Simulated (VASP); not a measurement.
Wanted: the native input for a VASP 6.6.1 run.

```yaml
Task: relaxation of cell and atoms
Functional: BLYP
Potentials_or_basis: VASP PAW PBE potentials, release 64 (Cd)
Cutoff: 500 eV
k_mesh: 11 × 11 × 11
Occupations: fermi-dirac, width 0.1 eV
Spin: no spin polarisation
Dipole_correction: no
Further_INCAR_settings: ALGO = Normal; EDIFF = 1e-07; IBRION = 2; EDIFFG = -0.01; NSW = 80; ISIF = 3
```

The structure of Cd lies in POSCAR:

```
Cd
1.0
    2.8566758760      0.0000000000      0.0000000000
    0.0000000000      2.8566758760      0.0000000000
    0.0000000000      0.0000000000      2.8566758760
Cd
1
Direct
    0.0000000000      0.0000000000      0.0000000000
```

This isn't the form of Cd at room conditions, which is hcp.

One way to write it, as run:

INCAR

```
SYSTEM = Cd
PREC = Accurate
ENCUT = 500
EDIFF = 1E-7
ISMEAR = -1
SIGMA = 0.1
LREAL = .FALSE.
LASPH = .TRUE.
NELM = 120
ALGO = Normal
ISIF = 3
LWAVE = .FALSE.
LCHARG = .FALSE.
GGA = B5
ALDAX = 1.0
AGGAX = 1.0
AGGAC = 1.0
ALDAC = 0.0
IBRION = 2
NSW = 80
EDIFFG = -0.01
GGA_COMPAT = .FALSE.
NELMIN = 4
```

KPOINTS

```
Automatic mesh
0
G
  11 11 11
  0 0 0
```

Potentials or basis: VASP PAW PBE potentials, release 64 (Cd).

Launch:

```bash
$ cat potpaw_PBE.64/Cd/POTCAR > POTCAR
$ mpirun -np 1 vasp_std > vasp.out
```

Results of the run:

* Relaxed volume: 30.29 Å³/atom
* Relaxed cell: a = 3.117 Å, b = 3.117 Å, c = 3.117 Å, α = 90.00°, β = 90.00°, γ = 90.00°
* Space group after relaxing (to 0.1 Å): Pm-3m (No. 221)
* Energy gained by relaxing: 181.3 meV/atom
* Ionic steps: 4
* Pressure after relaxing: 0.0 GPa
* Band gap on the k mesh: zero (bands 6 and 7 overlap by 3.98 eV)

Caveat: the volume moved by over 15 % at a fixed basis, so the end points are rough; the PAW data sets were made with another functional, which shifts forces and pressure a little.

It took 46 s on 1 thread of Intel(R) Xeon(R) Processor (Emerald Rapids), on a shared host, peak memory 0.14 GiB.
